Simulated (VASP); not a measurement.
# TaS2 (r.ap) in VASP: single point with PBEsol

Aim: the single point of TaS2 (r.ap) with PBEsol.

Program: VASP 6.6.1. These are calculated values, not measurements. Logs are shortened: lines on timing, memory, paths and dates and some standing lists are left out, and cuts for length are marked.

## 1. The cell of the first run

The cell holds a slab with vacuum, 3 atoms: a = 3.238 Å, b = 3.238 Å, c = 24.520 Å, α = 90.00°, β = 90.00°, γ = 120.00°.

## 2. Single point, PBEsol

INCAR reads:

```
SYSTEM = TaS2
ALGO = Normal ; DIPOL = 0.5 0.5 0.376
EDIFF = 1E-6 ; ENCUT = 400
GGA = PS ; GGA_COMPAT = .False.
IDIPOL = 3 ; ISIF = 2
ISMEAR = 0 ; LASPH = .True.
LCHARG = .False. ; LDIPOL = .True.
LREAL = .False. ; LWAVE = .False.
NBANDS = 18 ; NELM = 120
NELMDL = -8 ; PREC = Accurate
SIGMA = 0.04
```

KPOINTS reads:

```
k-points
0
Gamma
  12 12 1
  0 0 0
```

POSCAR reads:

```
TaS2
1.0
    3.2376258951      0.0000000000      0.0000000000
   -1.6188129476      2.8038662731      0.0000000000
    0.0000000000      0.0000000000     24.5200000000
S Ta
2 1
Direct
    0.6666666667      0.3333333333      0.3118412616
    0.6666666667      0.3333333333      0.4403434460
    0.3333333333      0.6666666667      0.3762068851
```

Potentials or basis: VASP PAW PBE potentials, release 64 (S, Ta_pv).

Started as:

```
cat potpaw_PBE.64/S/POTCAR potpaw_PBE.64/Ta_pv/POTCAR > POTCAR
mpirun -np 1 vasp_std > vasp.out
```

OUTCAR:

```text
SYSTEM = TaS2
   EDIFF = 1E-6
   ENCUT = 400
   GGA = PS
   ISIF = 2
   ISMEAR = 0
   LASPH = .True.
   LREAL = .False.
   NELM = 120
   NELMDL = -8
   PREC = Accurate

 ion  position               nearest neighbor table
   1  0.667  0.333  0.312-   3 2.45   3 2.45   3 2.45
   2  0.667  0.333  0.440-   3 2.44   3 2.44   3 2.44
   3  0.333  0.667  0.376-   2 2.44   2 2.44   2 2.44   1 2.45   1 2.45   1 2.45

  LATTYP: Found a hexagonal cell.
 ALAT       =     3.2376258951
 C/A-ratio  =     7.5734506686

  Lattice vectors:

 A1 = (   3.2376258951,   0.0000000000,   0.0000000000)
 A2 = (  -1.6188129476,   2.8038662731,   0.0000000000)
 A3 = (   0.0000000000,   0.0000000000,  24.5200000000)

Analysis of symmetry for initial positions (statically):
=====================================================================
 Subroutine PRICEL returns:
 Original cell was already a primitive cell.

 Routine SETGRP: Setting up the symmetry group for a
 hexagonal supercell.

 Subroutine GETGRP returns: Found  6 space group operations
 (whereof  6 operations were pure point group operations)
 out of a pool of 24 trial point group operations.

The static configuration has the point symmetry C_3v.

Analysis of symmetry for dynamics (positions and initial velocities):
=====================================================================
 Subroutine PRICEL returns:
 Original cell was already a primitive cell.

 Routine SETGRP: Setting up the symmetry group for a
 hexagonal supercell.

 Subroutine GETGRP returns: Found  6 space group operations
 (whereof  6 operations were pure point group operations)
 out of a pool of 24 trial point group operations.

The dynamic configuration has the point symmetry C_3v.

 Subroutine INISYM returns: Found  6 space group operations
 (whereof  6 operations are pure point group operations),
 and found     1 'primitive' translations

----------------------------------------------------------------------------------------

                                     Primitive cell

  volume of cell :     222.5894

  direct lattice vectors                    reciprocal lattice vectors
     3.237625895  0.000000000  0.000000000     0.308868298  0.178325195  0.000000000
    -1.618812948  2.803866273  0.000000000     0.000000000  0.356650390  0.000000000
     0.000000000  0.000000000 24.520000000     0.000000000  0.000000000  0.040783034

  length of vectors
     3.237625895  3.237625895 24.520000000     0.356650390  0.356650390  0.040783034

  position of ions in fractional coordinates (direct lattice)
     0.666666667  0.333333333  0.311841262
     0.666666667  0.333333333  0.440343446
     0.333333333  0.666666667  0.376206885

  ion indices of the primitive-cell ions
   primitive index   ion index
                 1           1
                 2           2
                 3           3

----------------------------------------------------------------------------------------

 KPOINTS: k-points

Automatic generation of k-mesh.
 Grid dimensions read from file:
 generate k-points for:   12   12    1

 Generating k-lattice:

  Cartesian coordinates                     Fractional coordinates (reciprocal lattice)
     0.025739025  0.014860433  0.000000000     0.083333333  0.000000000  0.000000000
     0.000000000  0.029720866  0.000000000     0.000000000  0.083333333  0.000000000
     0.000000000  0.000000000  0.040783034     0.000000000  0.000000000  1.000000000

  Length of vectors
     0.029720866  0.029720866  0.040783034

  Shift w.r.t. Gamma in fractional coordinates (k-lattice)
     0.000000000  0.000000000  0.000000000

 Subroutine IBZKPT returns following result:
 ===========================================

 Found     19 irreducible k-points:

 Following reciprocal coordinates:
            Coordinates               Weight
  0.000000  0.000000  0.000000      1.000000
  0.083333  0.000000  0.000000      6.000000
  0.166667  0.000000  0.000000      6.000000
  0.250000  0.000000  0.000000      6.000000
  0.333333  0.000000  0.000000      6.000000
  0.416667  0.000000  0.000000      6.000000
[... 11 lines left out ...]
  0.333333  0.250000  0.000000     12.000000
  0.333333  0.333333  0.000000      2.000000
   k-points           NKPTS =     19   k-points in BZ     NKDIM =     19   number of bands    NBANDS=     18
   number of dos      NEDOS =    301   number of ions     NIONS =      3
   total plane-waves  NPLWV =  92160
   dimension x,y,z NGX =    24 NGY =   24 NGZ =  160
   dimension x,y,z NGXF=    48 NGYF=   48 NGZF=  320
   ions per type =               2   1
   NGX,Y,Z   is equivalent  to a cutoff of  12.32, 12.32, 10.85 a.u.
   NGXF,Y,Z  is equivalent  to a cutoff of  24.65, 24.65, 21.70 a.u.
 SYSTEM =  TaS2
   PREC   = accura    normal or accurate (medium, high low for compatibility)
   ISTART =      0    job   : 0-new  1-cont  2-samecut
   ICHARG =      2    charge: 1-file 2-atom 10-const
   ISPIN  =      1    spin polarized calculation?
   LNONCOLLINEAR =      F non collinear calculations
   LSORBIT =      F    spin-orbit coupling
   LASPH  =      T    aspherical Exc in radial PAW
   ENCUT  =  400.0 eV  29.40 Ry    5.42 a.u.   5.28  5.28 39.99*2*pi/ulx,y,z
   NELM   =    120;   NELMIN=  2; NELMDL= -8     # of ELM steps
   EDIFF  = 0.1E-05   stopping-criterion for ELM
   LREAL  =      F    real-space projection
   EDIFFG = 0.1E-04   stopping-criterion for IOM
   NSW    =      0    number of steps for IOM
   IBRION =     -1    ionic relax: 0-MD 1-quasi-New 2-CG
   NFREE  =      0    steps in history (QN), initial steepest desc. (CG)
   ISIF   =      2    stress and relaxation
   ISYM   =      2    0-nonsym 1-usesym 2-fastsym
   POTIM  = 0.5000    time-step for ionic-motion
   TEBEG  =    0.0;   TEEND  =   0.0 temperature during run
   PSTRESS=    0.0 pullay stress
   NELECT =      23.0000    total number of electrons
   NUPDOWN=      -1.0000    fix difference up-down
   EMIN   =  10.00;   EMAX   =-10.00  energy-range for DOS
   EFERMI =   0.00;   METHOD = LEGACY
   ISMEAR =     0;   SIGMA  =   0.04  broadening in eV -4-tet -1-fermi 0-gaus
   EFERMI_NEDOS =   21; number of points for ismear=-14 and -15
   IALGO  =     38    algorithm
   IMIX   =      4    mixing-type and parameters
     AMIX     =   0.40;   BMIX     =  1.00
     AMIX_MAG =   1.60;   BMIX_MAG =  1.00
  volume/ion in A,a.u.               =      74.20       500.70
  Fermi-wavevector in a.u.,A,eV,Ry     =   0.768215  1.451715  8.029531  0.590154
  Thomas-Fermi vector in A             =   1.868939
   LORBIT       =      0    0 simple, 1 ext, 2 COOP (PROOUT), +10 PAW based schemes
   GGA     = PS    functional components
   LHFCALC =     F    Hartree Fock is set to
   AEXX    =    0.0000 exact exchange contribution
   IVDW    =     0    specifies the selected vdW correction
   LEPSILON=     F    determine dielectric tensor
   LRPA    =     F    only Hartree local field effects (RPA)
 non-spin polarized calculation
 Gauss-broadening in eV      SIGMA  =   0.04
  energy-cutoff  :      400.00
  volume of cell :      222.59
 maximum number of plane-waves:      4069
 NGX is ok and might be reduce to    24
   NGX = 11   NGY = 11   NGZ = 79

 dipolmoment           0.000000      0.000000      0.000114 electrons x Angstroem

 number of electron      23.0000004 magnetization

 dipolmoment           0.000000      0.000000     -0.000678 electrons x Angstroem

 Free energy of the ion-electron system (eV)
  ---------------------------------------------------
  ext. energy  EPLUGINS =         0.00000000
  ---------------------------------------------------
  free energy    TOTEN  =       -24.56185068 eV

  energy without entropy =      -24.55991421  energy(sigma->0) =      -24.56088245

 E-fermi :  -3.2259     XC(G=0):  -3.0888

 val. band max:       -3.2484860401   @ k =   0.2500   0.0000   0.0000
 cond. band min:      -3.0930892291   @ k =   0.3333   0.1667   0.0000
 fundamental gap:      0.1553968110
 Fermi energy:        -3.2259002022

 k-point     1 :       0.0000    0.0000    0.0000
  band No.  band energies     occupation
      1     -37.4625      2.00000
      2     -37.2757      2.00000
      3     -37.2757      2.00000
      4     -17.4044      2.00000
      5     -15.7775      2.00000
      6      -9.0259      2.00000
[... 10 lines left out ...]
     17       1.8926      0.00000
     18       2.4779      0.00000

 k-point     2 :       0.0833    0.0000    0.0000
  band No.  band energies     occupation
      1     -37.4571      2.00000
      2     -37.3041      2.00000
      3     -37.2821      2.00000
      4     -17.2926      2.00000
      5     -15.7422      2.00000
      6      -8.8912      2.00000
[... 10 lines left out ...]
     17       2.3104      0.00000
     18       2.6142      0.00000

 k-point     3 :       0.1667    0.0000    0.0000
  band No.  band energies     occupation
      1     -37.4422      2.00000
      2     -37.3810      2.00000
      3     -37.2996      2.00000
      4     -16.9758      2.00000
      5     -15.6425      2.00000
      6      -8.5267      2.00000
[... 10 lines left out ...]
     17       2.8912      0.00000
     18       3.0042      0.00000

 k-point     4 :       0.2500    0.0000    0.0000
  band No.  band energies     occupation
      1     -37.4842      2.00000
      2     -37.4219      2.00000
      3     -37.3234      2.00000
      4     -16.5099      2.00000
      5     -15.4967      2.00000
      6      -8.1460      2.00000
[... 270 lines left out ...]
      4     -15.4094      2.00000
      5     -15.1369      2.00000
      6      -8.3533      2.00000
[... 10 lines left out ...]
     17       4.1547      0.00000
     18       5.1209      0.00000

 k-point    18 :       0.3333    0.2500    0.0000
  band No.  band energies     occupation
      1     -37.6146      2.00000
      2     -37.4898      2.00000
      3     -37.3736      2.00000
      4     -15.1743      2.00000
      5     -15.0547      2.00000
      6      -8.3195      2.00000
[... 10 lines left out ...]
     17       3.6911      0.00000
     18       4.9843      0.00000

 k-point    19 :       0.3333    0.3333    0.0000
  band No.  band energies     occupation
      1     -37.5836      2.00000
      2     -37.5379      2.00000
      3     -37.3709      2.00000
      4     -15.0892      2.00000
      5     -15.0191      2.00000
      6      -8.3732      2.00000
[... 10 lines left out ...]
     17       3.9629      0.00000
     18       4.4002      0.00000

------------------------ aborting loop because EDIFF is reached ----------------------------------------

 vacuum level on the upper side and lower side of the slab       (xc-potential included)        -0.014        -0.001

  FORCE on cell =-STRESS in cart. coord.  units (eV):
  Direction    XX          YY          ZZ          XY          YZ          ZX
  --------------------------------------------------------------------------------------
  -------------------------------------------------------------------------------------
  Total        1.8806259      1.8806259      0.1280839     -0.0000000      0.0000000     -0.0000000
  in kB       13.5365677     13.5365677      0.9219357     -0.0000000      0.0000000     -0.0000000
  external PRESSURE =       9.3316904 kB  Pullay stress =       0.0000000 kB

 VOLUME and BASIS-vectors are now :
 -----------------------------------------------------------------------------
  energy-cutoff  :      400.00
  volume of cell :      222.59
      direct lattice vectors                 reciprocal lattice vectors
     3.237625895  0.000000000  0.000000000     0.308868298  0.178325195  0.000000000
    -1.618812948  2.803866273  0.000000000     0.000000000  0.356650390  0.000000000
     0.000000000  0.000000000 24.520000000     0.000000000  0.000000000  0.040783034

 POSITION                                       TOTAL-FORCE (eV/Angst)
 -----------------------------------------------------------------------------------
      1.61881      0.93462      7.64635         0.000000     -0.000000     -0.012236
      1.61881      0.93462     10.79722        -0.000000      0.000000      0.084469
     -0.00000      1.86924      9.22459         0.000000     -0.000000     -0.072233
 -----------------------------------------------------------------------------------
    total drift:                               -0.000000      0.000000     -0.000110

  FREE ENERGIE OF THE ION-ELECTRON SYSTEM (eV)
  ---------------------------------------------------
  free  energy   TOTEN  =       -24.5618506836 eV

  energy  without entropy=      -24.5599142070  energy(sigma->0) =      -24.56088245

 vacuum level on the upper side and lower side of the slab         2.694         2.708
```

Run time: 2.2 min. Hardware: 1 thread of AMD EPYC 7R13, shared host; peak memory 0.25 GiB.

What came out:

```
Free energy   : -24.5619 eV
Largest force : 0.084 eV/Å
```

Forces on the atoms (eV/Å):
```
S    0.000  0.000 -0.012
S    0.000  0.000  0.084
Ta   0.000  0.000 -0.072
```

Caveat: the PAW data sets were made with another functional, which shifts forces and pressure a little; spin-orbit coupling is left out, which moves the levels of the heavy elements.
